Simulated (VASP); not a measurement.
# HfSiO4 (I-4m2) in VASP: settings compared, part 3 of 3

VASP 6.6.1. The steps go on from the part before.

## (6) Single point, r2SCAN

This run uses another cell than the first one, of 11.24 Å³/atom.

File POSCAR:

```
HfSiO4
1.0
   -1.8587807214      1.8587807214      4.8804778907
    1.8587807214     -1.8587807214      4.8804778907
    1.8587807214      1.8587807214     -4.8804778907
Hf Si O
1 1 4
Direct
    0.0000000000      0.0000000000      0.0000000000
    0.7500000000      0.2500000000      0.5000000000
    0.9277387009      0.4277387009      0.5000000000
    0.2217177475      0.2217177475      0.0000000000
    0.5722612991      0.0722612991      0.5000000000
    0.7782822525      0.7782822525      0.0000000000
```

File INCAR.step1:

```
ALGO = Normal ; EDIFF = 1E-4
ENCUT = 520 ; GGA = PE
ISMEAR = 0 ; LASPH = True
LCHARG = False ; LREAL = False
LWAVE = True ; NBANDS = 28
NELM = 100 ; PREC = Accurate
SIGMA = 0.01
```

File INCAR.step2:

```
ALGO = Normal ; EDIFF = 1E-6
ENCUT = 520 ; ISIF = 2
ISMEAR = 0 ; ISTART = 1
LASPH = True ; LCHARG = False
LMIXTAU = True ; LREAL = False
LWAVE = False ; METAGGA = R2SCAN
NBANDS = 28 ; NELM = 100
PREC = Accurate ; SIGMA = 0.01
```

File KPOINTS:

```
k-points
0
Gamma
  10 10 10
```

Potentials or basis: VASP PAW PBE potentials, release 64 (Hf_pv, Si, O).

Started as:

```console
cat potpaw_PBE.64/Hf_pv/POTCAR potpaw_PBE.64/Si/POTCAR potpaw_PBE.64/O/POTCAR > POTCAR
cp INCAR.step1 INCAR
mpirun -np 1 vasp_std > vasp.out
cp INCAR.step2 INCAR
mpirun -np 1 vasp_std > vasp.out
```

OUTCAR:

```text
EDIFF = 1E-6
   ENCUT = 520
   ISIF = 2
   ISMEAR = 0
   ISTART = 1
   LASPH = True
   LREAL = False
   METAGGA = R2SCAN
   NELM = 100
   PREC = Accurate

 ion  position               nearest neighbor table
   1  0.000  0.000  0.000-   5 1.99   3 1.99   5 1.99   3 1.99   4 2.16   6 2.16   2 3.07   2 3.07
                             2 3.07   2 3.07
   2  0.750  0.250  0.500-   3 1.73   5 1.73   4 1.88   6 1.88   6 1.88   4 1.88   1 3.07   1 3.07
                             1 3.07   1 3.07
   3  0.928  0.428  0.500-   2 1.73   1 1.99   1 1.99
   4  0.222  0.222  0.000-   2 1.88   2 1.88   1 2.16
   5  0.572  0.072  0.500-   2 1.73   1 1.99   1 1.99
   6  0.778  0.778  0.000-   2 1.88   2 1.88   1 2.16

  LATTYP: Found a body centered tetragonal cell.
 ALAT       =     3.7175614428
 C/A-ratio  =     2.6256340162

  Lattice vectors:

 A1 = (  -1.8587807214,   1.8587807214,   4.8804778907)
 A2 = (   1.8587807214,  -1.8587807214,   4.8804778907)
 A3 = (   1.8587807214,   1.8587807214,  -4.8804778907)

Analysis of symmetry for initial positions (statically):
=====================================================================
 Subroutine PRICEL returns:
 Original cell was already a primitive cell.

 Routine SETGRP: Setting up the symmetry group for a
 body centered tetragonal supercell.

 Subroutine GETGRP returns: Found  8 space group operations
 (whereof  8 operations were pure point group operations)
 out of a pool of 16 trial point group operations.

The static configuration has the point symmetry D_2d.

Analysis of symmetry for dynamics (positions and initial velocities):
=====================================================================
 Subroutine PRICEL returns:
 Original cell was already a primitive cell.

 Routine SETGRP: Setting up the symmetry group for a
 body centered tetragonal supercell.

 Subroutine GETGRP returns: Found  8 space group operations
 (whereof  8 operations were pure point group operations)
 out of a pool of 16 trial point group operations.

The dynamic configuration has the point symmetry D_2d.

 Subroutine INISYM returns: Found  8 space group operations
 (whereof  8 operations are pure point group operations),
 and found     1 'primitive' translations

----------------------------------------------------------------------------------------

                                     Primitive cell

  volume of cell :      67.4495

  direct lattice vectors                    reciprocal lattice vectors
    -1.858780721  1.858780721  4.880477891     0.000000000  0.268993537  0.102448984
     1.858780721 -1.858780721  4.880477891     0.268993537  0.000000000  0.102448984
     1.858780721  1.858780721 -4.880477891     0.268993537  0.268993537  0.000000000

  length of vectors
     5.543392101  5.543392101  5.543392101     0.287842521  0.287842521  0.380414308

  position of ions in fractional coordinates (direct lattice)
     0.000000000  0.000000000  0.000000000
     0.750000000  0.250000000  0.500000000
     0.927738701  0.427738701  0.500000000
     0.221717748  0.221717748  0.000000000
     0.572261299  0.072261299  0.500000000
     0.778282252  0.778282252  0.000000000

  ion indices of the primitive-cell ions
[... 36 lines left out ...]
  0.000000  0.000000  0.000000      1.000000
  0.100000  0.000000  0.000000      8.000000
  0.200000  0.000000  0.000000      8.000000
  0.300000 -0.000000  0.000000      8.000000
  0.400000 -0.000000  0.000000      8.000000
  0.500000 -0.000000  0.000000      4.000000
[... 16 lines left out ...]
  0.300000  0.300000  0.000000      8.000000
  0.400000  0.300000  0.000000     16.000000
 [... further k-points ...]
   k-points           NKPTS =    102   k-points in BZ     NKDIM =    102   number of bands    NBANDS=     28
   number of dos      NEDOS =    301   number of ions     NIONS =      6
   total plane-waves  NPLWV =  74088
   dimension x,y,z NGX =    42 NGY =   42 NGZ =   42
   dimension x,y,z NGXF=    84 NGYF=   84 NGZF=   84
   ions per type =               1   1   4
   NGX,Y,Z   is equivalent  to a cutoff of  12.60, 12.60, 12.60 a.u.
   NGXF,Y,Z  is equivalent  to a cutoff of  25.19, 25.19, 25.19 a.u.
 SYSTEM =  unknown system
   PREC   = accura    normal or accurate (medium, high low for compatibility)
   ISTART =      1    job   : 0-new  1-cont  2-samecut
   ICHARG =      0    charge: 1-file 2-atom 10-const
   ISPIN  =      1    spin polarized calculation?
   LNONCOLLINEAR =      F non collinear calculations
   LSORBIT =      F    spin-orbit coupling
   LASPH  =      T    aspherical Exc in radial PAW
   ENCUT  =  520.0 eV  38.22 Ry    6.18 a.u.  10.31 10.31 10.31*2*pi/ulx,y,z
   NELM   =    100;   NELMIN=  2; NELMDL=  0     # of ELM steps
   EDIFF  = 0.1E-05   stopping-criterion for ELM
   LREAL  =      F    real-space projection
   EDIFFG = 0.1E-04   stopping-criterion for IOM
   NSW    =      0    number of steps for IOM
   IBRION =     -1    ionic relax: 0-MD 1-quasi-New 2-CG
   NFREE  =      0    steps in history (QN), initial steepest desc. (CG)
   ISIF   =      2    stress and relaxation
   ISYM   =      2    0-nonsym 1-usesym 2-fastsym
   POTIM  = 0.5000    time-step for ionic-motion
   TEBEG  =    0.0;   TEEND  =   0.0 temperature during run
   PSTRESS=    0.0 pullay stress
   NELECT =      38.0000    total number of electrons
   NUPDOWN=      -1.0000    fix difference up-down
   EMIN   =  10.00;   EMAX   =-10.00  energy-range for DOS
   EFERMI =   0.00;   METHOD = LEGACY
   ISMEAR =     0;   SIGMA  =   0.01  broadening in eV -4-tet -1-fermi 0-gaus
   EFERMI_NEDOS =   21; number of points for ismear=-14 and -15
   IALGO  =     38    algorithm
   IMIX   =      4    mixing-type and parameters
     AMIX     =   0.40;   BMIX     =  1.00
     AMIX_MAG =   1.60;   BMIX_MAG =  1.00
  volume/ion in A,a.u.               =      11.24        75.86
  Fermi-wavevector in a.u.,A,eV,Ry     =   1.352103  2.555104 24.873937  1.828183
  Thomas-Fermi vector in A             =   2.479470
   LORBIT       =      0    0 simple, 1 ext, 2 COOP (PROOUT), +10 PAW based schemes
   METAGGA = R2SCAN    functional components
   LHFCALC =     F    Hartree Fock is set to
   AEXX    =    0.0000 exact exchange contribution
   IVDW    =     0    specifies the selected vdW correction
   LEPSILON=     F    determine dielectric tensor
   LRPA    =     F    only Hartree local field effects (RPA)
 non-spin polarized calculation
 Gauss-broadening in eV      SIGMA  =   0.01
  energy-cutoff  :      520.00
  volume of cell :       67.45
 maximum number of plane-waves:      1830
 NGX is ok and might be reduce to    42
   NGX = 21   NGY = 21   NGZ = 21

 number of electron      38.0000003 magnetization

 Free energy of the ion-electron system (eV)
  ---------------------------------------------------
  ext. energy  EPLUGINS =         0.00000000
  ---------------------------------------------------
  free energy    TOTEN  =       -96.92050329 eV

  energy without entropy =      -96.92050329  energy(sigma->0) =      -96.92050329

 E-fermi :   3.5220     XC(G=0): -11.3649

 val. band max:        3.4573736593   @ k =   0.5000   0.5000   0.0000
 cond. band min:       7.8737842532   @ k =   0.3000   0.3000   0.2000
 fundamental gap:      4.4164105939
 Fermi energy:         3.5219595488

 k-point     1 :       0.0000    0.0000    0.0000
  band No.  band energies     occupation
      1     -27.3360      2.00000
      2     -27.3360      2.00000
      3     -27.2953      2.00000
      4     -17.7288      2.00000
      5     -16.4624      2.00000
      6     -14.9437      2.00000
[... 733 lines left out ...]
     27      15.1034      0.00000
     28      15.5121      0.00000

 [... further k-points ...]

------------------------ aborting loop because EDIFF is reached ----------------------------------------

  FORCE on cell =-STRESS in cart. coord.  units (eV):
  Direction    XX          YY          ZZ          XY          YZ          ZX
  --------------------------------------------------------------------------------------
  -------------------------------------------------------------------------------------
  Total       -0.5741814     -0.5741814     -0.6872783      0.0000000     -0.0000000      0.0000000
  in kB      -13.6389535    -13.6389535    -16.3254263      0.0000000     -0.0000000      0.0000000
  external PRESSURE =     -14.5344444 kB  Pullay stress =       0.0000000 kB

 VOLUME and BASIS-vectors are now :
 -----------------------------------------------------------------------------
  energy-cutoff  :      520.00
  volume of cell :       67.45
      direct lattice vectors                 reciprocal lattice vectors
    -1.858780721  1.858780721  4.880477891     0.000000000  0.268993537  0.102448984
     1.858780721 -1.858780721  4.880477891     0.268993537  0.000000000  0.102448984
     1.858780721  1.858780721 -4.880477891     0.268993537  0.268993537  0.000000000

 POSITION                                       TOTAL-FORCE (eV/Angst)
 -----------------------------------------------------------------------------------
      0.00000      0.00000      0.00000        -0.000000      0.000000      0.000000
      0.00000      1.85878      2.44024        -0.000000      0.000000      0.000000
     -0.00000      1.85878      4.17514         0.000000     -0.000000      0.170675
      0.00000      0.00000      2.16418         0.000000      0.000000     -0.133116
      0.00000      1.85878      0.70534         0.000000     -0.000000     -0.170675
      0.00000      0.00000      7.59678        -0.000000     -0.000000      0.133116
 -----------------------------------------------------------------------------------
    total drift:                               -0.000001      0.000001     -0.000000

  FREE ENERGIE OF THE ION-ELECTRON SYSTEM (eV)
  ---------------------------------------------------
  free  energy   TOTEN  =       -96.9205032939 eV

  energy  without entropy=      -96.9205032939  energy(sigma->0) =      -96.92050329
```

Run time: 9.1 min. Hardware: 1 thread of Intel Xeon 6975P-C (Granite Rapids), shared host; peak memory 0.39 GiB.

Results:

```yaml
Free_energy: -96.9205 eV
Pressure: -1.5 GPa
Largest_force: 0.171 eV/Å
Band_gap_on_the_k_mesh: 4.42 eV
```

Forces in eV/Å, atoms in the order of the input:
```
Hf   0.000  0.000  0.000
Si   0.000  0.000  0.000
O    0.000  0.000  0.171
O    0.000  0.000 -0.133
O    0.000  0.000 -0.171
O    0.000  0.000  0.133
```

Levels at points of the mesh, in eV from the valence-band top:
| k point | band 16 | band 17 | band 18 | band 19 | band 20 | band 21 | band 22 | band 23 |
| --- | --- | --- | --- | --- | --- | --- | --- | --- |
| (0.00, 0.00, 0.00) | -2.55 | -1.37 | -0.60 | -0.60 | 4.52 | 5.06 | 7.62 | 8.03 |
| (0.50, 0.00, 0.00) | -2.33 | -1.54 | -1.45 | -1.11 | 4.96 | 5.78 | 7.54 | 7.56 |
| (0.50, 0.50, 0.00) | -2.56 | -2.10 | -1.13 | 0.00 | 4.61 | 4.72 | 7.13 | 8.36 |
| (0.50, 0.50, 0.50) | -2.35 | -1.66 | -0.45 | -0.45 | 4.57 | 5.67 | 6.66 | 7.92 |

Caveat: the PAW data sets were made with another functional, which shifts forces and pressure a little; spin-orbit coupling is left out, which moves the levels of the heavy elements. A k mesh can miss the band edges.

## (7) The runs side by side

```tsv
level	cell	k mesh	smearing	gap on the mesh (eV)	pressure (GPa)	largest force (eV/Å)
PBEsol	a = 5.560 Å, angles 141.0, 141.0, 56.4°, 6 atoms, atomic positions A	8 × 8 × 8	fermi-dirac 0.02 eV	3.97	-1.1	0.16
r2SCAN	a = 5.543 Å, angles 140.8, 140.8, 56.6°, 6 atoms, atomic positions B	8 × 8 × 8	fermi-dirac 0.02 eV	4.41	-1.5	0.17
PBE	a = 5.543 Å, angles 140.8, 140.8, 56.6°, 6 atoms, atomic positions B	10 × 10 × 10	fermi-dirac 0.02 eV	3.98	4.7	0.27
PBE	a = 5.599 Å, angles 140.8, 140.8, 56.6°, 6 atoms, atomic positions C	10 × 10 × 10	fermi-dirac 0.02 eV	3.99	-1.3	0.14
r2SCAN	a = 5.543 Å, angles 140.8, 140.8, 56.6°, 6 atoms, atomic positions B	10 × 10 × 10	gaussian 0.01 eV	4.42	-1.5	0.17
```

Alike in all rows: task single point; potentials or basis VASP PAW PBE potentials, release 64 (Hf_pv, Si, O); no spin polarisation; cutoff (eV) 520.

Caveats: spin-orbit coupling is left out, which moves the levels of the heavy elements; the PAW data sets were made with another functional, which shifts forces and pressure a little (at least some runs); the cell stands under pressure (at least some runs).

Absolute energies hang on the potentials; compare differences alone.
